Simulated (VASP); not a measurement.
# LaGdO2 (I4/mmm) in VASP: further runs

Runs on LaGdO2. Level: PBE. Tasks: single point, relaxation of cell and atoms.

All numbers are computed with VASP 6.6.1; they aren't measurements. Logs are shortened: lines on timing, memory, paths and dates and some standing lists are left out, and cuts for length are marked.

## (1) The cell of the first run

The structure is tetragonal, space group I4/mmm (No. 139). Conventional cell: a = 4.790 Å, b = 4.790 Å, c = 8.301 Å, α = 90.00°, β = 90.00°, γ = 90.00°. La (site symmetry 4/mmm) has 4 O at 2.40 Å within 3.2 Å. Within 3.2 Å of Gd (site symmetry 4/mmm) lie 4 O at 2.40 Å. O (site symmetry mmm) has 2 La at 2.40 Å and 2 Gd at 2.40 Å within 3.2 Å.

The cell was generated, and may not be a known phase.

## (2) Single point, PBE, collinear spin, ferromagnetic start

File INCAR:

```
SYSTEM = LaGdO2
  ALGO = Normal
  EDIFF = 1E-7
  ENCUT = 520
  GGA = PE
  ISIF = 2
  ISMEAR = 0
  ISPIN = 2
  LASPH = .TRUE.
  LCHARG = .FALSE.
  LMAXMIX = 6
  LORBIT = 11
  LREAL = .FALSE.
  LWAVE = .FALSE.
  MAGMOM = 0 7 0 0
  NBANDS = 32
  NELM = 150
  PREC = Accurate
  SIGMA = 0.1
```

File KPOINTS:

```
k-points
0
G
  4 4 4
  0 0 0
```

File POSCAR:

```
LaGdO2
1.0
   -2.3951906495      2.3951906495      4.1504272404
    2.3951906495     -2.3951906495      4.1504272404
    2.3951906495      2.3951906495     -4.1504272404
La Gd O
1 1 2
Direct
    0.0000000000      0.0000000000      0.0000000000
    0.5000000000      0.5000000000      0.0000000000
    0.5000000000      0.0000000000      0.5000000000
    0.0000000000      0.5000000000      0.5000000000
```

Potentials or basis: VASP PAW PBE potentials, release 64 (La, Gd, O).

Launch:

```
cat potpaw_PBE.64/La/POTCAR potpaw_PBE.64/Gd/POTCAR potpaw_PBE.64/O/POTCAR > POTCAR
mpirun -np 1 vasp_std > vasp.out
```

OUTCAR:

```text
SYSTEM = LaGdO2
   EDIFF = 1E-7
   ENCUT = 520
   GGA = PE
   ISIF = 2
   ISMEAR = 0
   ISPIN = 2
   LASPH = .TRUE.
   LORBIT = 11
   LREAL = .FALSE.
   NELM = 150
   PREC = Accurate

 ion  position               nearest neighbor table
   1  0.000  0.000  0.000-   3 2.40   4 2.40   4 2.40   3 2.40   2 3.39   2 3.39   2 3.39   2 3.39

   2  0.500  0.500  0.000-   3 2.40   4 2.40   3 2.40   4 2.40   1 3.39   1 3.39   1 3.39   1 3.39

   3  0.500  0.000  0.500-   1 2.40   2 2.40   2 2.40   1 2.40
   4  0.000  0.500  0.500-   1 2.40   2 2.40   1 2.40   2 2.40

  LATTYP: Found a body centered tetragonal cell.
 ALAT       =     4.7903812990
 C/A-ratio  =     1.7328170688

  Lattice vectors:

 A1 = (  -2.3951906495,   2.3951906495,   4.1504272404)
 A2 = (   2.3951906495,  -2.3951906495,   4.1504272404)
 A3 = (   2.3951906495,   2.3951906495,  -4.1504272404)

Analysis of symmetry for initial positions (statically):
=====================================================================
 Subroutine PRICEL returns:
 Original cell was already a primitive cell.

 Routine SETGRP: Setting up the symmetry group for a
 body centered tetragonal supercell.

 Subroutine GETGRP returns: Found 16 space group operations
 (whereof 16 operations were pure point group operations)
 out of a pool of 16 trial point group operations.

The static configuration has the point symmetry D_4h.

Analysis of symmetry for dynamics (positions and initial velocities):
=====================================================================
 Subroutine PRICEL returns:
 Original cell was already a primitive cell.

 Routine SETGRP: Setting up the symmetry group for a
 body centered tetragonal supercell.

 Subroutine GETGRP returns: Found 16 space group operations
 (whereof 16 operations were pure point group operations)
 out of a pool of 16 trial point group operations.

The dynamic configuration has the point symmetry D_4h.

Analysis of structural, dynamic, and magnetic symmetry:
=====================================================================
 Subroutine PRICEL returns:
 Original cell was already a primitive cell.

 Routine SETGRP: Setting up the symmetry group for a
 body centered tetragonal supercell.
[... 120 lines left out ...]
  Thomas-Fermi vector in A             =   2.370736
   LORBIT       =     11    0 simple, 1 ext, 2 COOP (PROOUT), +10 PAW based schemes
   GGA     = PE    functional components
   LHFCALC =     F    Hartree Fock is set to
   AEXX    =    0.0000 exact exchange contribution
   IVDW    =     0    specifies the selected vdW correction
   LEPSILON=     F    determine dielectric tensor
   LRPA    =     F    only Hartree local field effects (RPA)
 spin polarized calculation
 Gauss-broadening in eV      SIGMA  =   0.10
  energy-cutoff  :      520.00
  volume of cell :       95.24
 maximum number of plane-waves:      2608
   NGX = 19   NGY = 19   NGZ = 19

 number of electron      40.9999997 magnetization       7.2385716

 Free energy of the ion-electron system (eV)
  ---------------------------------------------------
  ext. energy  EPLUGINS =         0.00000000
  ---------------------------------------------------
  free energy    TOTEN  =       -36.40535008 eV

  energy without entropy =      -36.39137984  energy(sigma->0) =      -36.39836496

 E-fermi :   4.8129     XC(G=0):  -9.1540

 val. band max:        4.7862404017   @ k =  -0.2500   0.5000   0.2500
 cond. band min:       4.8136376173   @ k =   0.2500   0.0000  -0.0000
 fundamental gap:      0.0273972157
 Fermi energy:         4.8128895094

 spin component 1

 k-point     1 :       0.0000    0.0000    0.0000
  band No.  band energies     occupation
      1     -40.8154      1.00000
      2     -28.0463      1.00000
      3     -18.3386      1.00000
      4     -18.3386      1.00000
      5     -18.2971      1.00000
      6     -14.2229      1.00000
[... 444 lines left out ...]
     31       6.9178      0.00000
     32       7.2632      0.00000
 Fermi energy:         4.8128895094

 spin component 2

 k-point     1 :       0.0000    0.0000    0.0000
  band No.  band energies     occupation
      1     -37.6816      1.00000
      2     -28.0183      1.00000
      3     -16.1763      1.00000
      4     -16.1763      1.00000
      5     -16.0813      1.00000
      6     -14.2406      1.00000
[... 444 lines left out ...]
     31       6.9478      0.00000
     32       7.2694      0.00000

------------------------ aborting loop because EDIFF is reached ----------------------------------------

  FORCE on cell =-STRESS in cart. coord.  units (eV):
  Direction    XX          YY          ZZ          XY          YZ          ZX
  --------------------------------------------------------------------------------------
  -------------------------------------------------------------------------------------
  Total       -0.1667047     -0.1667047      0.0598570      0.0000000     -0.0000000      0.0000000
  in kB       -2.8043059     -2.8043059      1.0069139      0.0000000     -0.0000000      0.0000000
  external PRESSURE =      -1.5338993 kB  Pullay stress =       0.0000000 kB

 VOLUME and BASIS-vectors are now :
 -----------------------------------------------------------------------------
  energy-cutoff  :      520.00
  volume of cell :       95.24
      direct lattice vectors                 reciprocal lattice vectors
    -2.395190649  2.395190649  4.150427240     0.000000000  0.208751650  0.120469525
     2.395190649 -2.395190649  4.150427240     0.208751650  0.000000000  0.120469525
     2.395190649  2.395190649 -4.150427240     0.208751650  0.208751650  0.000000000

 POSITION                                       TOTAL-FORCE (eV/Angst)
 -----------------------------------------------------------------------------------
      0.00000      0.00000      0.00000        -0.000000      0.000000      0.000000
      0.00000      0.00000      4.15043         0.000000     -0.000000      0.000000
      0.00000      2.39519      0.00000        -0.000000      0.000000      0.000000
      2.39519      0.00000      0.00000        -0.000000      0.000000     -0.000000
 -----------------------------------------------------------------------------------
    total drift:                               -0.000000     -0.000000      0.000000

  FREE ENERGIE OF THE ION-ELECTRON SYSTEM (eV)
  ---------------------------------------------------
  free  energy   TOTEN  =       -36.4053500817 eV

  energy  without entropy=      -36.3913798401  energy(sigma->0) =      -36.39836496

 total charge

# of ion       s       p       d       f       tot
--------------------------------------------------
    1        2.030   5.667   0.714   0.236   8.647
    2        2.038   5.614   0.494   7.071  15.217
    3        1.569   3.417   0.000   0.000   4.986
    4        1.569   3.417   0.000   0.000   4.986
--------------------------------------------------
tot          7.206  18.115   1.208   7.307  33.836

 magnetization (x)

# of ion       s       p       d       f       tot
--------------------------------------------------
    1       -0.001   0.004   0.036   0.019   0.057
    2        0.004  -0.082   0.123   6.753   6.799
    3       -0.001  -0.016   0.000   0.000  -0.017
    4       -0.001  -0.016   0.000   0.000  -0.017
--------------------------------------------------
tot          0.001  -0.110   0.159   6.772   6.822
```

Run time: 2.4 min. Hardware: 1 thread of Intel Xeon 6975P-C (Granite Rapids), shared host; peak memory 0.35 GiB.

Results:

* Free energy: -36.4054 eV
* Pressure: -0.2 GPa
* Net moment: 7.24 μB per cell
* Site moments: La +0.06; Gd +6.80; O -0.02 μB
* Valence electrons inside the program's atomic spheres: La 8.65; Gd 15.22; O 4.99

Stress tensor (GPa, compression positive):
```
-0.28  0.00  0.00
 0.00 -0.28  0.00
 0.00  0.00  0.10
```

Caveat: the k points lie up to 0.38 Å⁻¹ apart; spin-orbit coupling is left out, which moves the levels of the heavy elements; a cell with one magnetic atom can't hold antiferromagnetic order, which such compounds often take; semilocal functionals describe open f shells poorly, which spoils levels, moments and volumes. With open d or f shells a metallic result of PBE can be an artefact of self-interaction; +U or a hybrid may open a gap.

## (3) Relaxation of cell and atoms, PBE, collinear spin, ferromagnetic start

This run uses another cell than the first one, of 20.06 Å³/atom.

File INCAR:

```
PREC     = Accurate       # precision mode
ENCUT    = 600            # plane-wave cutoff, eV
EDIFF    = 1E-6           # SCF threshold, eV
ISMEAR   = 0              # smearing method
SIGMA    = 0.1            # smearing width, eV
LREAL    = False          # projectors in reciprocal space
LASPH    = True           # aspherical terms in the spheres
NELM     = 150            # most SCF steps
ALGO     = Normal         # electronic algorithm
ISIF     = 3              # what is computed and relaxed
LWAVE    = False          # write WAVECAR
LCHARG   = False          # write CHGCAR
ISPIN    = 2              # spin polarisation
MAGMOM   = 0 7 0 0        # initial moments
LORBIT   = 11             # projections on sites
LMAXMIX  = 6              # l up to which the mixer works
GGA      = PE             # functional
IBRION   = 2              # ionic algorithm
NSW      = 90             # ionic steps
EDIFFG   = -0.04          # ionic threshold
```

File KPOINTS:

```
regular mesh
0
Gamma
  4 4 4
```

File POSCAR:

```
LaGdO2
1.0
   -2.6543207700      2.6543207700      2.8479088800
    2.6543207700     -2.6543207700      2.8479088800
    2.6543207700      2.6543207700     -2.8479088800
La Gd O
1 1 2
Direct
    0.0000000000      0.0000000000      0.0000000000
    0.5000000000      0.5000000000      0.0000000000
    0.5000000000      0.0000000000      0.5000000000
    0.0000000000      0.5000000000      0.5000000000
```

Potentials or basis: VASP PAW PBE potentials, release 64 (La, Gd, O).

Launch:

```
cat potpaw_PBE.64/La/POTCAR potpaw_PBE.64/Gd/POTCAR potpaw_PBE.64/O/POTCAR > POTCAR
mpirun -np 1 vasp_std > vasp.out
```

Run time: 36 min. Hardware: 1 thread of Intel Xeon 6975P-C (Granite Rapids), shared host; peak memory 0.38 GiB.

The run converged. Its results:

```yaml
Free_energy: -36.2375 eV
Relaxed_volume: 21.89 Å³/atom
Relaxed_cell: a = 5.103 Å, b = 5.103 Å, c = 5.103 Å, α = 124.04°, β = 124.04°, γ = 83.14°
Space_group_after_relaxing_to_0.1_Å: I4/mmm (No. 139)
Energy_gained_by_relaxing: 959.1 meV/atom
Ionic_steps: 12
Pressure_after_relaxing: 0.0 GPa
Net_moment: 7.33 μB per cell
Site_moments: La +0.07; Gd +6.82; O -0.02 μB
Valence_electrons_inside_the_program's_atomic_spheres: La 8.67; Gd 15.22; O 5.00
```

The path:
| step | energy change (eV) | largest force (eV/Å) | pressure (GPa) | volume (Å³) |
| --- | --- | --- | --- | --- |
| 1 | 0.0000 | 0.0000 | -6.53 | 80.26 |
| 2 | -1.5849 | 0.0000 | 43.25 | 67.20 |
| 3 | -3.5521 | 0.0000 | -13.38 | 73.08 |
| 4 | -3.2684 | 0.0000 | 12.85 | 72.10 |
| 5 | -3.2811 | 0.0000 | 11.84 | 72.32 |
| 6 | -3.2880 | 0.0000 | 11.12 | 72.51 |
| 7 | -3.7367 | 0.0000 | -1.74 | 84.54 |
| 8 | -3.7380 | 0.0000 | -1.64 | 84.94 |
| 9 | -3.8316 | 0.0000 | 1.09 | 86.03 |
| 10 | -3.8316 | 0.0000 | 1.09 | 86.01 |
| 11 | -3.8362 | 0.0000 | -0.30 | 87.95 |
| 12 | -3.8366 | 0.0000 | 0.01 | 87.54 |

Final structure:
```
La Gd O
1.0
    -2.39424    2.39424    3.81799
     2.39424   -2.39424    3.81799
     2.39424    2.39424   -3.81799
La Gd O
1 1 2
Direct
  0.00000 0.00000 0.00000
  0.50000 0.50000 0.00000
  0.50000 0.00000 0.50000
  0.00000 0.50000 0.50000
```

Levels at points of the mesh, in eV from the Fermi level:
Spin up:
```tsv
k point	band 21	band 22	band 23	band 24	band 25	band 26	band 27	band 28
(0.00, 0.00, 0.00)	-3.52	-3.09	-3.09	-2.55	-1.09	-0.63	-0.63	2.25
(0.50, 0.00, 0.00)	-4.22	-3.82	-3.34	-0.02	0.38	0.86	1.35	1.72
(0.50, 0.50, 0.00)	-4.88	-4.88	-4.22	-0.96	1.45	1.71	1.86	2.18
(0.50, 0.50, 0.50)	-3.47	-3.10	-3.10	-0.76	0.22	1.83	1.86	2.13
```
Spin down:
| k point | band 15 | band 16 | band 17 | band 18 | band 19 | band 20 |
| --- | --- | --- | --- | --- | --- | --- |
| (0.00, 0.00, 0.00) | -3.12 | -3.12 | -2.09 | -0.60 | -0.19 | -0.19 |
| (0.50, 0.00, 0.00) | -4.14 | -3.32 | 0.10 | 0.18 | 0.23 | 0.31 |
| (0.50, 0.50, 0.00) | -5.19 | -4.19 | -0.40 | 0.23 | 0.28 | 0.30 |
| (0.50, 0.50, 0.50) | -3.13 | -3.13 | -0.26 | 0.28 | 0.34 | 0.34 |

Caveat: the k points lie up to 0.39 Å⁻¹ apart in the final cell; spin-orbit coupling is left out, which moves the levels of the heavy elements; a cell with one magnetic atom can't hold antiferromagnetic order, which such compounds often take; semilocal functionals describe open f shells poorly, which spoils levels, moments and volumes. The state reached can hang on the start; a lower one may exist.
